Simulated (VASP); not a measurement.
# Pd (P6/mmm) in VASP: further runs, part 2 of 2

VASP 6.6.1. The steps go on from the part before.

### 3 Relaxation of shape and atoms at fixed volume, PBE

This run uses another cell than the first one, of 9.97 Å³/atom.

Input file INCAR:

```
SYSTEM = Pd
PREC = Accurate
ENCUT = 500
EDIFF = 1E-7
ISMEAR = -1
SIGMA = 0.08
LREAL = .False.
LASPH = .True.
NELM = 120
ALGO = Normal
ISIF = 4
LWAVE = .False.
LCHARG = .False.
GGA = PE
IBRION = 2
NSW = 50
EDIFFG = -0.005
GGA_COMPAT = .False.
NELMIN = 4
```

Input file KPOINTS:

```
Automatic mesh
0
Gamma
  16 16 15
  0 0 0
```

Input file POSCAR:

```
Pd
1.0
    2.2732304226      0.0000000000      0.0000000000
   -1.1366152113      1.9686752946      0.0000000000
    0.0000000000      0.0000000000      2.2274665926
Pd
1
Direct
    0.0000000000      0.0000000000      0.0000000000
```

Potentials or basis: VASP PAW PBE potentials, release 64 (Pd).

Launch:

```
cat potpaw_PBE.64/Pd/POTCAR > POTCAR
mpirun -np 1 vasp_std > vasp.out
```

OUTCAR:

```text
SYSTEM = Pd
   PREC = Accurate
   ENCUT = 500
   EDIFF = 1E-7
   ISMEAR = -1
   LREAL = .False.
   LASPH = .True.
   NELM = 120
   ISIF = 4
   GGA = PE
   IBRION = 2
   NSW = 50
   EDIFFG = -0.005
   NELMIN = 4

 ion  position               nearest neighbor table
   1  0.000  0.000  0.000-

  LATTYP: Found a hexagonal cell.
 ALAT       =     2.2732304226
 C/A-ratio  =     0.9798683717

  Lattice vectors:

 A1 = (   2.2732304226,   0.0000000000,   0.0000000000)
 A2 = (  -1.1366152113,   1.9686752946,   0.0000000000)
 A3 = (   0.0000000000,   0.0000000000,   2.2274665926)

Analysis of symmetry for initial positions (statically):
=====================================================================
 Subroutine PRICEL returns:
 Original cell was already a primitive cell.

 Routine SETGRP: Setting up the symmetry group for a
 hexagonal supercell.

 Subroutine GETGRP returns: Found 24 space group operations
 (whereof 24 operations were pure point group operations)
 out of a pool of 24 trial point group operations.

The static configuration has the point symmetry D_6h.

Analysis of symmetry for dynamics (positions and initial velocities):
=====================================================================
 Subroutine PRICEL returns:
 Original cell was already a primitive cell.

 Routine SETGRP: Setting up the symmetry group for a
 hexagonal supercell.

 Subroutine GETGRP returns: Found 24 space group operations
 (whereof 24 operations were pure point group operations)
 out of a pool of 24 trial point group operations.

The dynamic configuration has the point symmetry D_6h.

 Subroutine INISYM returns: Found 24 space group operations
 (whereof 24 operations are pure point group operations),
 and found     1 'primitive' translations

----------------------------------------------------------------------------------------

[... 127 lines left out ...]
   NGX =  9   NGY =  9   NGZ =  9

--------------------------------------- Ionic step        1  -------------------------------------------

 number of electron      10.0000003 magnetization

 Free energy of the ion-electron system (eV)
  ---------------------------------------------------
  ext. energy  EPLUGINS =         0.00000000
  ---------------------------------------------------
  free energy    TOTEN  =        -1.55871282 eV

  energy without entropy =       -1.54539061  energy(sigma->0) =       -1.55205171

------------------------ aborting loop because EDIFF is reached ----------------------------------------

  FORCE on cell =-STRESS in cart. coord.  units (eV):
  Direction    XX          YY          ZZ          XY          YZ          ZX
  --------------------------------------------------------------------------------------
  -------------------------------------------------------------------------------------
  Total       18.1846060     18.1846059     15.3414850      0.0000000      0.0000000     -0.0000000
  in kB     2922.7100096   2922.7100095   2465.7510809      0.0000000      0.0000000     -0.0000000
  external PRESSURE =    2770.3903667 kB  Pullay stress =       0.0000000 kB
[... 94 lines left out ...]
--------------------------------------- Ionic step        4  -------------------------------------------

 number of electron      10.0000005 magnetization

 Free energy of the ion-electron system (eV)
  ---------------------------------------------------
  ext. energy  EPLUGINS =         0.00000000
  ---------------------------------------------------
  free energy    TOTEN  =        -1.57955969 eV

  energy without entropy =       -1.56636342  energy(sigma->0) =       -1.57296156

 E-fermi :  18.4055     XC(G=0): -15.6915

 val. band max:       18.3911774188   @ k =   0.1875   0.1875   0.0000
 cond. band min:      18.4172247740   @ k =   0.3750  -0.0000   0.4667
 fundamental gap:      0.0260473552
 Fermi energy:        18.4055494185

 k-point     1 :       0.0000    0.0000    0.0000
  band No.  band energies     occupation
      1       7.6960      2.00000
      2       8.6636      2.00000
      3      12.7530      2.00000
      4      12.7530      2.00000
      5      18.7340      0.03243
      6      18.7340      0.03243
      7      34.9767      0.00000
      8      37.8616      0.00000
      9      42.5873      0.00000
[... 265 lines left out ...]
 k-point    24 :       0.2500    0.1875    0.0000
  band No.  band energies     occupation
      1      10.2825      2.00000
      2      10.4767      2.00000
      3      12.7663      2.00000
      4      15.5923      2.00000
      5      17.4337      1.99999
      6      20.2324      0.00000
      7      32.4249      0.00000
      8      33.6789      0.00000
      9      42.3447      0.00000

 [... further k-points ...]

------------------------ aborting loop because EDIFF is reached ----------------------------------------

  FORCE on cell =-STRESS in cart. coord.  units (eV):
  Direction    XX          YY          ZZ          XY          YZ          ZX
  --------------------------------------------------------------------------------------
  -------------------------------------------------------------------------------------
  Total       17.1287339     17.1287339     17.1241502     -0.0000000      0.0000000      0.0000000
  in kB     2753.0056045   2753.0056044   2752.2688809     -0.0000000      0.0000000      0.0000000
  external PRESSURE =    2752.7600300 kB  Pullay stress =       0.0000000 kB
[... 16 lines left out ...]
  FREE ENERGIE OF THE ION-ELECTRON SYSTEM (eV)
  ---------------------------------------------------
  free  energy   TOTEN  =        -1.5795596940 eV

  energy  without entropy=       -1.5663634161  energy(sigma->0) =       -1.57296156

 reached required accuracy - stopping structural energy minimisation
```

OSZICAR:

```text
N       E                     dE             d eps       ncg     rms          rms(c)
DAV:   1     0.409199989016E+02    0.40920E+02   -0.55434E+03  4353   0.106E+03
DAV:   2    -0.162933663419E+01   -0.42549E+02   -0.41421E+02  4799   0.205E+02
DAV:   3    -0.188788838707E+01   -0.25855E+00   -0.25844E+00  5544   0.194E+01
[... 33 lines left out ...]
DAV:   2    -0.157961438089E+01    0.17215E-03   -0.16462E-04  4748   0.128E-01    0.401E-02
DAV:   3    -0.157956022059E+01    0.54160E-04   -0.11820E-04  4898   0.945E-02    0.108E-02
DAV:   4    -0.157955998224E+01    0.23835E-06   -0.30747E-06  5149   0.199E-02    0.517E-03
DAV:   5    -0.157955971656E+01    0.26568E-06   -0.10608E-07  3658   0.312E-03    0.894E-04
DAV:   6    -0.157955969397E+01    0.22593E-07   -0.37842E-09  2486   0.626E-04
   4 F= -.15795597E+01 E0= -.15729616E+01  d E =-.208469E-01
```

CONTCAR:

```text
Pd
   1.00000000000000
     2.2898758225467111   -0.0000000000000000   -0.0000000000000000
    -1.1449379112733555    1.9830906338022065    0.0000000000000000
     0.0000000000000000    0.0000000000000000    2.1952008138705872
  Pd
     1
Direct
     0.0000000000000000    0.0000000000000000    0.0000000000000000

  0.00000000E+00  0.00000000E+00  0.00000000E+00
```

It took 95 s on 1 thread of Intel Xeon 8259CL, shared host; peak memory 0.14 GiB.

Results:

| Property | Result |
| --- | --- |
| Free energy | -1.5796 eV |
| Pressure after relaxing | 275.3 GPa |
| Band gap on the k mesh | zero (bands 5 and 6 overlap by 5.01 eV) |

Final structure:
```
CELL_PARAMETERS angstrom
2.28988 0.00000 0.00000
-1.14494 1.98309 0.00000
0.00000 0.00000 2.19520
ATOMIC_POSITIONS crystal
Pd 0.00000 0.00000 0.00000
```

### 4 Relaxation of shape and atoms at fixed volume, PBE

This run uses another cell than the first one, of 11.30 Å³/atom.

Input file INCAR:

```
  ALGO = Normal
  EDIFF = 1E-7
  EDIFFG = -0.005
  ENCUT = 500
  GGA = PE
  GGA_COMPAT = False
  IBRION = 2
  ISIF = 4
  ISMEAR = -1
  LASPH = True
  LCHARG = False
  LREAL = False
  LWAVE = False
  NELM = 120
  NELMIN = 4
  NSW = 50
  PREC = Accurate
  SIGMA = 0.08
```

Input file KPOINTS:

```
k-points
0
Gamma
  16 16 15
```

Input file POSCAR:

```
Pd
1.0
    2.3700782255      0.0000000000      0.0000000000
   -1.1850391128      2.0525479522      0.0000000000
    0.0000000000      0.0000000000      2.3223646916
Pd
1
Direct
    0.0000000000      0.0000000000      0.0000000000
```

Launch:

```
cat potpaw_PBE.64/Pd/POTCAR > POTCAR
mpirun -np 1 vasp_std > vasp.out
```

Run time: 57 s. Hardware: 1 thread of Intel Xeon 8259CL, shared host; peak memory 0.14 GiB.

It converged, with:

- Free energy: -3.3001 eV
- Energy gained by relaxing: 10.1 meV/atom
- Ionic steps: 4
- Pressure after relaxing: 151.2 GPa
- Band gap on the k mesh: zero (bands 5 and 6 overlap by 4.05 eV)

Step by step:
| step | energy change (eV) | largest force (eV/Å) | pressure (GPa) | volume (Å³) |
| --- | --- | --- | --- | --- |
| 1 | 0.0000 | 0.0000 | 152.11 | 11.30 |
| 2 | 0.1410 | 0.0000 | 153.88 | 11.30 |
| 3 | -0.0100 | 0.0000 | 151.19 | 11.30 |
| 4 | -0.0101 | 0.0000 | 151.18 | 11.30 |

Final structure:
```
Pd
1.0
     2.38390    0.00000    0.00000
    -1.19195    2.06451    0.00000
     0.00000    0.00000    2.29552
Pd
1
Direct
  0.00000 0.00000 0.00000
```

Levels at points of the mesh, in eV from the Fermi level:
```
           k point  band 2  band 3  band 4  band 5  band 6  band 7  band 8  band 9
(0.00, 0.00, 0.00)   -8.11   -4.66   -4.66    0.23    0.23   17.16   18.58   24.80
(0.50, 0.00, 0.00)   -6.40   -2.96   -0.45    0.26    0.68    9.66   16.99   21.06
```

### 5 Overview

```csv
cell,gap on the mesh (eV),pressure (GPa)
"relaxed from a = 2.167, b = 2.167, c = 2.124 Å, angles 90.0, 90.0, 120.0°, 1 atom",none,499.3
"relaxed from a = 2.273, b = 2.273, c = 2.227 Å, angles 90.0, 90.0, 120.0°, 1 atom",none,275.3
"relaxed from a = 2.370, b = 2.370, c = 2.322 Å, angles 90.0, 90.0, 120.0°, 1 atom",none,151.2
```

Alike in all rows: task relaxation of shape and atoms at fixed volume; level PBE; potentials or basis VASP PAW PBE potentials, release 64 (Pd); no spin polarisation; k mesh 16 × 16 × 15; cutoff (eV) 500; smearing fermi-dirac 0.08 eV.

Total energies depend on the potentials used, so only differences within one code and one set of settings carry meaning.

The gap in the log of VASP goes by the Fermi energy; the results here count the filled bands.